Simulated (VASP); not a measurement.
# BeTeS4: single point with PBE

Crystal: BeTeS4.

```xyz
6
Lattice="5.1261 0.0000 0.0000 -2.5630 4.4393 0.0000 0.0000 0.0000 8.0879" Properties=species:S:1:pos:R:3 pbc="T T T"
Be    0.0000    0.0000    7.7579
Te    0.0000    0.0000    5.5083
S     2.5630    0.0000    1.1651
S    -1.2815    2.2197    1.1651
S     1.2815    2.2197    1.1651
S     0.0000    0.0000    1.6100
```

The cell was generated, and may not be a known phase.

```yaml
Program: VASP 6.6.1
Task: single point
Functional: PBE
Potentials_or_basis: VASP PAW PBE potentials, release 64 (Be, Te, S)
Cutoff: 600 eV
k_mesh: 3 × 3 × 2
Occupations: gaussian, width 0.15 eV
Spin: no spin polarisation
Dipole_correction: no
Further_INCAR_settings: ALGO = Normal; EDIFF = 1e-06; NBANDS = 25
```

```json
{
 "Pressure": "0.3 GPa",
 "Largest force": "0.069 eV/Å",
 "Band gap on the k mesh": "zero (bands 16 and 17 overlap by 1.61 eV)"
}
```

Forces on the atoms (eV/Å):
```
Be   0.000  0.000  0.069
Te   0.000  0.000 -0.008
S    0.000  0.000 -0.006
S    0.000  0.000 -0.006
S    0.000  0.000 -0.006
S    0.000  0.000 -0.045
```

Stress tensor (GPa, compression positive):
```
0.29 0.00 0.00
0.00 0.29 0.00
0.00 0.00 0.21
```

Levels at points of the mesh, in eV from the Fermi level:
| k point | band 13 | band 14 | band 15 | band 16 | band 17 | band 18 | band 19 | band 20 |
| --- | --- | --- | --- | --- | --- | --- | --- | --- |
| (0.00, 0.00, 0.00) | -0.33 | 0.04 | 0.04 | 1.60 | 1.60 | 2.27 | 3.58 | 3.58 |
| (0.00, 0.00, 0.50) | -0.33 | -0.01 | -0.01 | 1.64 | 1.64 | 2.27 | 3.74 | 3.74 |

It took 83 s on 1 thread of Intel Xeon 8481C, with other jobs on the host, peak memory 0.36 GiB.

Caveat: the k points lie up to 0.47 Å⁻¹ apart, too coarse for converged energies and pressures of a metal; spin-orbit coupling is left out, which moves the levels of the heavy elements; this functional lacks dispersion, which binds layers or chains, so the pressure and a relaxed spacing across them are unreliable.
